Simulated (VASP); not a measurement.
Write the native input for VASP 6.6.1 that does the following.

```
Task                   : single point
Functional             : PBEsol
Potentials or basis    : VASP PAW PBE potentials, release 64 (Re, F)
Cutoff                 : 520 eV
k mesh                 : 8 × 8 × 8
Occupations            : gaussian, width 0.05 eV
Spin                   : collinear spin
Starting moments       : [1.07, 0.0, 0.0, 0.0] μB
Dipole correction      : no
Further INCAR settings : ALGO = Normal; EDIFF = 1e-07; NBANDS = 26
```

The structure of ReF3 lies in POSCAR:

```
ReF3
1.0
    4.0209725215      0.0000000000     -0.0201048626
    0.0000000000      4.0209725215      0.0000000000
   -0.0201048626      0.0000000000      4.0209725215
Re F
1 3
Direct
    0.0000000000      0.0000000000      0.0000000000
    0.5000000000      0.0000000000      0.0000000000
    0.0000000000      0.0000000000      0.5000000000
    0.0000000000      0.5000000000      0.0000000000
```

The input as run:

INCAR

```
  ALGO = Normal
  EDIFF = 1E-7
  ENCUT = 520
  GGA = PS
  ISIF = 2
  ISMEAR = 0
  ISPIN = 2
  LASPH = True
  LCHARG = False
  LMAXMIX = 4
  LORBIT = 11
  LREAL = False
  LWAVE = False
  MAGMOM = 1.07 0 0 0
  NBANDS = 26
  NELM = 150
  PREC = Accurate
  SIGMA = 0.05
```

KPOINTS

```
k-points
0
Gamma
  8 8 8
```

Potentials or basis: VASP PAW PBE potentials, release 64 (Re, F).

Launch:

```console
$ cat potpaw_PBE.64/Re/POTCAR potpaw_PBE.64/F/POTCAR > POTCAR
$ mpirun -np 1 vasp_std > vasp.out
```

Results of the run:

```json
{
  "Pressure": "1.2 GPa",
  "Net moment": "1.93 μB per cell",
  "Site moments": "Re +1.62; F +0.09 μB",
  "Valence electrons inside the program's atomic spheres": "Re 5.63; F 6.09"
}
```

Caveat: the PAW data sets were made with another functional, which shifts forces and pressure a little.

It took 12 min on 1 thread of Intel Xeon 8481C, on a shared host, peak memory 0.37 GiB.
